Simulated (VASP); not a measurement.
# Sn3S5 (P4/mmm) in VASP: single point with PBE

Aim: the single point of Sn3S5 with PBE.

Everything below comes from runs of VASP 6.6.1. Logs are shortened: lines on timing, memory, paths and dates and some standing lists are left out, and cuts for length are marked.

### Step 1. The cell of the first run

It takes space group P4/mmm (No. 123, tetragonal). Conventional cell: a = 3.865 Å, b = 3.865 Å, c = 13.446 Å, α = 90.00°, β = 90.00°, γ = 90.00°. Sn (site symmetry 4mm) has 5 S at 2.48 to 2.77 Å within 3.3 Å. Within 4.1 Å of Sn (site symmetry 4/mmm) lie 8 S at 3.09 Å and 4 Sn at 3.87 Å. S (site symmetry 4mm) has 1 S at 2.36 Å and 4 Sn at 2.77 Å within 3.1 Å. Within 3.1 Å of S (site symmetry 4/mmm) lie 2 S at 2.36 Å. S (site symmetry 4mm) has 5 Sn at 2.48 to 3.09 Å and 1 S at 2.90 Å within 3.3 Å.

The cell was generated, and may not be a known phase.

### Step 2. Single point, PBE

INCAR

```
ALGO     = Normal         # electronic algorithm
EDIFF    = 1E-6           # SCF threshold, eV
ENCUT    = 500            # plane-wave cutoff, eV
GGA      = PE             # functional
GGA_COMPAT= F            
ISIF     = 2              # what is computed and relaxed
ISMEAR   = 0              # smearing method
LASPH    = T              # aspherical terms in the spheres
LCHARG   = F              # write CHGCAR
LREAL    = F              # projectors in reciprocal space
LWAVE    = F              # write WAVECAR
NBANDS   = 46             # bands
NELM     = 120            # most SCF steps
PREC     = Accurate       # precision mode
SIGMA    = 0.1            # smearing width, eV
```

KPOINTS

```
k-points
0
Gamma
  4 4 2
```

POSCAR

```
Sn3S5
1.0
    3.8651659901      0.0000000000      0.0000000000
    0.0000000000      3.8651659901      0.0000000000
    0.0000000000      0.0000000000     13.4459712242
Sn S
3 5
Direct
    0.5000000000      0.5000000000      0.2078174037
    0.5000000000      0.5000000000      0.7921825963
    0.0000000000      0.0000000000      0.5000000000
    0.0000000000      0.0000000000      0.1756124974
    0.0000000000      0.0000000000      0.8243875026
    0.0000000000      0.0000000000      0.0000000000
    0.5000000000      0.5000000000      0.3923401619
    0.5000000000      0.5000000000      0.6076598381
```

Potentials or basis: VASP PAW PBE potentials, release 64 (Sn_d, S).

On the command line:

```bash
cat potpaw_PBE.64/Sn_d/POTCAR potpaw_PBE.64/S/POTCAR > POTCAR
mpirun -np 1 vasp_std > vasp.out
```

OUTCAR:

```text
EDIFF = 1E-6
   ENCUT = 500
   GGA = PE
   ISIF = 2
   ISMEAR = 0
   LASPH = T
   LREAL = F
   NELM = 120
   PREC = Accurate

 ion  position               nearest neighbor table
   1  0.500  0.500  0.208-   7 2.48   4 2.77   4 2.77   4 2.77   4 2.77
   2  0.500  0.500  0.792-   8 2.48   5 2.77   5 2.77   5 2.77   5 2.77
   3  0.000  0.000  0.500-   7 3.09   8 3.09   7 3.09   8 3.09   7 3.09   8 3.09   7 3.09   8 3.09

   4  0.000  0.000  0.176-   6 2.36   1 2.77   1 2.77   1 2.77   1 2.77
   5  0.000  0.000  0.824-   6 2.36   2 2.77   2 2.77   2 2.77   2 2.77
   6  0.000  0.000  0.000-   4 2.36   5 2.36
   7  0.500  0.500  0.392-   1 2.48   3 3.09   3 3.09   3 3.09   3 3.09
   8  0.500  0.500  0.608-   2 2.48   3 3.09   3 3.09   3 3.09   3 3.09

  LATTYP: Found a simple tetragonal cell.
 ALAT       =     3.8651659901
 C/A-ratio  =     3.4787564774

  Lattice vectors:

 A1 = (   3.8651659901,   0.0000000000,   0.0000000000)
 A2 = (   0.0000000000,   3.8651659901,   0.0000000000)
 A3 = (   0.0000000000,   0.0000000000,  13.4459712242)

Analysis of symmetry for initial positions (statically):
=====================================================================
 Subroutine PRICEL returns:
 Original cell was already a primitive cell.

 Routine SETGRP: Setting up the symmetry group for a
 simple tetragonal supercell.

 Subroutine GETGRP returns: Found 16 space group operations
 (whereof 16 operations were pure point group operations)
 out of a pool of 16 trial point group operations.

The static configuration has the point symmetry D_4h.

Analysis of symmetry for dynamics (positions and initial velocities):
=====================================================================
 Subroutine PRICEL returns:
 Original cell was already a primitive cell.

 Routine SETGRP: Setting up the symmetry group for a
 simple tetragonal supercell.

 Subroutine GETGRP returns: Found 16 space group operations
 (whereof 16 operations were pure point group operations)
 out of a pool of 16 trial point group operations.

The dynamic configuration has the point symmetry D_4h.

 Subroutine INISYM returns: Found 16 space group operations
 (whereof 16 operations are pure point group operations),
 and found     1 'primitive' translations

----------------------------------------------------------------------------------------

                                     Primitive cell

  volume of cell :     200.8762

  direct lattice vectors                    reciprocal lattice vectors
     3.865165990  0.000000000  0.000000000     0.258721101  0.000000000  0.000000000
     0.000000000  3.865165990  0.000000000     0.000000000  0.258721101  0.000000000
     0.000000000  0.000000000 13.445971224     0.000000000  0.000000000  0.074371719

  length of vectors
     3.865165990  3.865165990 13.445971224     0.258721101  0.258721101  0.074371719

  position of ions in fractional coordinates (direct lattice)
     0.500000000  0.500000000  0.207817404
     0.500000000  0.500000000  0.792182596
     0.000000000  0.000000000  0.500000000
     0.000000000  0.000000000  0.175612497
     0.000000000  0.000000000  0.824387503
     0.000000000  0.000000000  0.000000000
     0.500000000  0.500000000  0.392340162
     0.500000000  0.500000000  0.607659838

  ion indices of the primitive-cell ions
   primitive index   ion index
                 1           1
                 2           2
                 3           3
                 4           4
                 5           5
                 6           6
                 7           7
                 8           8

----------------------------------------------------------------------------------------

 KPOINTS: k-points

Automatic generation of k-mesh.
 Grid dimensions read from file:
 generate k-points for:    4    4    2

 Generating k-lattice:

  Cartesian coordinates                     Fractional coordinates (reciprocal lattice)
     0.064680275  0.000000000  0.000000000     0.250000000  0.000000000  0.000000000
     0.000000000  0.064680275  0.000000000     0.000000000  0.250000000  0.000000000
     0.000000000  0.000000000  0.037185860     0.000000000  0.000000000  0.500000000

  Length of vectors
     0.064680275  0.064680275  0.037185860

  Shift w.r.t. Gamma in fractional coordinates (k-lattice)
     0.000000000  0.000000000  0.000000000

 Subroutine IBZKPT returns following result:
 ===========================================

 Found     12 irreducible k-points:

 Following reciprocal coordinates:
            Coordinates               Weight
  0.000000  0.000000  0.000000      1.000000
  0.250000  0.000000  0.000000      4.000000
  0.500000  0.000000  0.000000      2.000000
  0.250000  0.250000  0.000000      4.000000
  0.500000  0.250000  0.000000      4.000000
  0.500000  0.500000  0.000000      1.000000
  0.000000  0.000000  0.500000      1.000000
  0.250000  0.000000  0.500000      4.000000
  0.500000  0.000000  0.500000      2.000000
  0.250000  0.250000  0.500000      4.000000
  0.500000  0.250000  0.500000      4.000000
  0.500000  0.500000  0.500000      1.000000
   k-points           NKPTS =     12   k-points in BZ     NKDIM =     12   number of bands    NBANDS=     46
   number of dos      NEDOS =    301   number of ions     NIONS =      8
   total plane-waves  NPLWV =  76832
   dimension x,y,z NGX =    28 NGY =   28 NGZ =   98
   dimension x,y,z NGXF=    56 NGYF=   56 NGZF=  196
   ions per type =               3   5
   NGX,Y,Z   is equivalent  to a cutoff of  12.04, 12.04, 12.12 a.u.
   NGXF,Y,Z  is equivalent  to a cutoff of  24.09, 24.09, 24.23 a.u.
 SYSTEM =  unknown system
   PREC   = accura    normal or accurate (medium, high low for compatibility)
   ISTART =      0    job   : 0-new  1-cont  2-samecut
   ICHARG =      2    charge: 1-file 2-atom 10-const
   ISPIN  =      1    spin polarized calculation?
   LNONCOLLINEAR =      F non collinear calculations
   LSORBIT =      F    spin-orbit coupling
   LASPH  =      T    aspherical Exc in radial PAW
   ENCUT  =  500.0 eV  36.75 Ry    6.06 a.u.   7.05  7.05 24.52*2*pi/ulx,y,z
   NELM   =    120;   NELMIN=  2; NELMDL= -5     # of ELM steps
   EDIFF  = 0.1E-05   stopping-criterion for ELM
   LREAL  =      F    real-space projection
   EDIFFG = 0.1E-04   stopping-criterion for IOM
   NSW    =      0    number of steps for IOM
   IBRION =     -1    ionic relax: 0-MD 1-quasi-New 2-CG
   NFREE  =      0    steps in history (QN), initial steepest desc. (CG)
   ISIF   =      2    stress and relaxation
   ISYM   =      2    0-nonsym 1-usesym 2-fastsym
   POTIM  = 0.5000    time-step for ionic-motion
   TEBEG  =    0.0;   TEEND  =   0.0 temperature during run
   PSTRESS=    0.0 pullay stress
   NELECT =      72.0000    total number of electrons
   NUPDOWN=      -1.0000    fix difference up-down
   EMIN   =  10.00;   EMAX   =-10.00  energy-range for DOS
   EFERMI =   0.00;   METHOD = LEGACY
   ISMEAR =     0;   SIGMA  =   0.10  broadening in eV -4-tet -1-fermi 0-gaus
   EFERMI_NEDOS =   21; number of points for ismear=-14 and -15
   IALGO  =     38    algorithm
   IMIX   =      4    mixing-type and parameters
     AMIX     =   0.40;   BMIX     =  1.00
     AMIX_MAG =   1.60;   BMIX_MAG =  1.00
  volume/ion in A,a.u.               =      25.11       169.45
  Fermi-wavevector in a.u.,A,eV,Ry     =   1.162901  2.197565 18.399693  1.352339
  Thomas-Fermi vector in A             =   2.299457
   LORBIT       =      0    0 simple, 1 ext, 2 COOP (PROOUT), +10 PAW based schemes
   GGA     = PE    functional components
   LHFCALC =     F    Hartree Fock is set to
   AEXX    =    0.0000 exact exchange contribution
   IVDW    =     0    specifies the selected vdW correction
   LEPSILON=     F    determine dielectric tensor
   LRPA    =     F    only Hartree local field effects (RPA)
 non-spin polarized calculation
 Gauss-broadening in eV      SIGMA  =   0.10
  energy-cutoff  :      500.00
  volume of cell :      200.88
 maximum number of plane-waves:      5132
   NGX = 15   NGY = 15   NGZ = 49

 number of electron      71.9999970 magnetization

 Free energy of the ion-electron system (eV)
  ---------------------------------------------------
  ext. energy  EPLUGINS =         0.00000000
  ---------------------------------------------------
  free energy    TOTEN  =       -32.77541877 eV

  energy without entropy =      -32.74399824  energy(sigma->0) =      -32.75970851

 E-fermi :   4.7374     XC(G=0):  -9.3532

 val. band max:        4.7227670112   @ k =   0.2500   0.2500   0.5000
 cond. band min:       4.7509475481   @ k =   0.2500   0.0000   0.0000
 fundamental gap:      0.0281805369
 Fermi energy:         4.7373891958

 k-point     1 :       0.0000    0.0000    0.0000
  band No.  band energies     occupation
      1     -16.5626      2.00000
      2     -16.5626      2.00000
      3     -16.5488      2.00000
      4     -16.5446      2.00000
      5     -16.5362      2.00000
      6     -16.5362      2.00000
[... 38 lines left out ...]
     45      10.1490      0.00000
     46      10.4425      0.00000

 k-point     2 :       0.2500    0.0000    0.0000
  band No.  band energies     occupation
      1     -16.5510      2.00000
      2     -16.5510      2.00000
      3     -16.5468      2.00000
      4     -16.5466      2.00000
      5     -16.5466      2.00000
      6     -16.5277      2.00000
[... 38 lines left out ...]
     45       9.0192      0.00000
     46       9.4109      0.00000

 k-point     3 :       0.5000    0.0000    0.0000
  band No.  band energies     occupation
      1     -16.5569      2.00000
      2     -16.5569      2.00000
      3     -16.5458      2.00000
      4     -16.5444      2.00000
      5     -16.5437      2.00000
      6     -16.5318      2.00000
[... 430 lines left out ...]
     45       9.4905      0.00000
     46      10.1034      0.00000

 k-point    12 :       0.5000    0.5000    0.5000
  band No.  band energies     occupation
      1     -16.6017      2.00000
      2     -16.6015      2.00000
      3     -16.5336      2.00000
      4     -16.5275      2.00000
      5     -16.5274      2.00000
      6     -16.5274      2.00000
[... 38 lines left out ...]
     45      10.1053      0.00000
     46      10.1619      0.00000

------------------------ aborting loop because EDIFF is reached ----------------------------------------

  FORCE on cell =-STRESS in cart. coord.  units (eV):
  Direction    XX          YY          ZZ          XY          YZ          ZX
  --------------------------------------------------------------------------------------
  -------------------------------------------------------------------------------------
  Total       -0.0825304     -0.0825304      0.4332401      0.0000000      0.0000000      0.0000000
  in kB       -0.6582580     -0.6582580      3.4554986      0.0000000      0.0000000      0.0000000
  external PRESSURE =       0.7129942 kB  Pullay stress =       0.0000000 kB

 VOLUME and BASIS-vectors are now :
 -----------------------------------------------------------------------------
  energy-cutoff  :      500.00
  volume of cell :      200.88
      direct lattice vectors                 reciprocal lattice vectors
     3.865165990  0.000000000  0.000000000     0.258721101  0.000000000  0.000000000
     0.000000000  3.865165990  0.000000000     0.000000000  0.258721101  0.000000000
     0.000000000  0.000000000 13.445971224     0.000000000  0.000000000  0.074371719

 POSITION                                       TOTAL-FORCE (eV/Angst)
 -----------------------------------------------------------------------------------
      1.93258      1.93258      2.79431         0.000000     -0.000000      0.023640
      1.93258      1.93258     10.65166        -0.000000     -0.000000     -0.023640
      0.00000      0.00000      6.72299         0.000000      0.000000      0.000000
      0.00000      0.00000      2.36128         0.000000      0.000000     -0.055199
      0.00000      0.00000     11.08469         0.000000      0.000000      0.055199
      0.00000      0.00000      0.00000         0.000000      0.000000      0.000000
      1.93258      1.93258      5.27539         0.000000      0.000000     -0.105285
      1.93258      1.93258      8.17058         0.000000      0.000000      0.105285
 -----------------------------------------------------------------------------------
    total drift:                                0.000000      0.000000      0.000000

  FREE ENERGIE OF THE ION-ELECTRON SYSTEM (eV)
  ---------------------------------------------------
  free  energy   TOTEN  =       -32.7754187740 eV

  energy  without entropy=      -32.7439982392  energy(sigma->0) =      -32.75970851
```

Run time: 2.4 min. Hardware: 1 thread of Intel Xeon 8481C, shared host; peak memory 0.29 GiB.

Results:

```yaml
Free_energy: -32.7754 eV
Pressure: 0.1 GPa
Largest_force: 0.105 eV/Å
Band_gap_on_the_k_mesh: zero (bands 36 and 37 overlap by 2.12 eV)
```

Forces in eV/Å, atoms in the order of the input:
```
Sn   0.000  0.000  0.024
Sn   0.000  0.000 -0.024
Sn   0.000  0.000  0.000
S    0.000  0.000 -0.055
S    0.000  0.000  0.055
S    0.000  0.000  0.000
S    0.000  0.000 -0.105
S    0.000  0.000  0.105
```

Caveat: the k points lie up to 0.41 Å⁻¹ apart, too coarse for converged energies and pressures of a metal; spin-orbit coupling is left out, which moves the levels of the heavy elements.

The gap in the log of VASP goes by the Fermi energy; the results here count the filled bands.